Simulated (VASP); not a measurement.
## Sn2O: vibrations by perturbation theory with PBEsol

Sn2O:

```
Sn O
1.0
     5.11342    0.00000    0.00000
     0.00000    5.11342    0.00000
     0.00000    0.00000    5.11342
Sn O
4 2
Direct
  0.25000 0.25000 0.25000
  0.75000 0.75000 0.25000
  0.25000 0.75000 0.75000
  0.75000 0.25000 0.75000
  0.00000 0.00000 0.00000
  0.50000 0.50000 0.50000
```

- Program: VASP 6.6.1
- Task: vibrations by perturbation theory
- Functional: PBEsol
- Potentials or basis: VASP PAW PBE potentials, release 64 (Sn_d, O)
- Cutoff: 600 eV
- k mesh: 8 × 8 × 8
- Occupations: fermi-dirac, width 0.15 eV
- Spin: no spin polarisation
- Dipole correction: no
- Further INCAR settings: ALGO = Normal; EDIFF = 1e-08; NBANDS = 43; IBRION = 8; NSW = 1

```
Highest phonon frequency at Γ, LO-TO splitting left out : 303 cm⁻¹
Most unstable mode                                      : 38i cm⁻¹
```

Phonon frequencies in cm⁻¹ (negative: imaginary):
| q point | frequencies |
| --- | --- |
| (0.000, 0.000, 0.000) | -38 -38 -38 -22 -22 -22 0 0 0 61 61 199 199 199 227 303 303 303 |

Wall time 9 min on 4 MPI ranks on Intel(R) Xeon(R) Platinum 8488C (Sapphire Rapids) (shared host), peak memory 1.8 GiB a rank.

Caveat: some modes are imaginary.
